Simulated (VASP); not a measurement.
The system is SnSe2.

```xyz
3
Lattice="1.8950 1.0941 6.0269 -1.8950 1.0941 6.0269 0.0000 -2.1882 6.0269" Properties=species:S:1:pos:R:3 pbc="T T T"
Sn    0.0000    0.0000   -0.0041
Se    0.0000    0.0000    7.7363
Se    0.0000    0.0000    4.3217
```

Base run:

| Property | Result |
| --- | --- |
| Program | VASP 6.6.1 |
| Functional | HSE06 |
| Potentials or basis | VASP PAW PBE potentials, release 64 (Sn_d, Se) |
| Cutoff | 520 eV |
| k mesh | 6 × 6 × 6 |
| Occupations | fermi-dirac, width 0.02 eV |
| Spin | no spin polarisation |

Its results: band gap on the k mesh zero (bands 13 and 14 overlap by 0.22 eV); pressure -0.3 GPa; largest force 0.252 eV/Å.

Question: The run is repeated on the same cell with these changes: functional from HSE06 to r2SCAN; k mesh from 6 × 6 × 6 to 8 × 8 × 8. What comes out?

Answer: Band gap on the k mesh zero (bands 13 and 14 overlap by 0.36 eV); pressure 1.0 GPa; largest force 0.023 eV/Å.

Several settings changed at once.

Caveats: the PAW data sets were made with another functional, which shifts forces and pressure a little; spin-orbit coupling is left out, which moves the levels of the heavy elements; semilocal functionals underestimate gaps, and a narrow one can read as zero (at least some runs).

Wall-clock times with 3 atoms in the input: r2SCAN single point, 14 min on one MPI rank of AMD EPYC 7R13 (Zen 3); HSE06 single point, 2 h on 4 MPI ranks of Intel Xeon Platinum 8488C (Sapphire Rapids). Launch command of the longer: `mpirun -np 4 vasp_std > vasp.out`. The times give a sense of scale, and aren't a controlled comparison. The hosts were shared with other jobs.
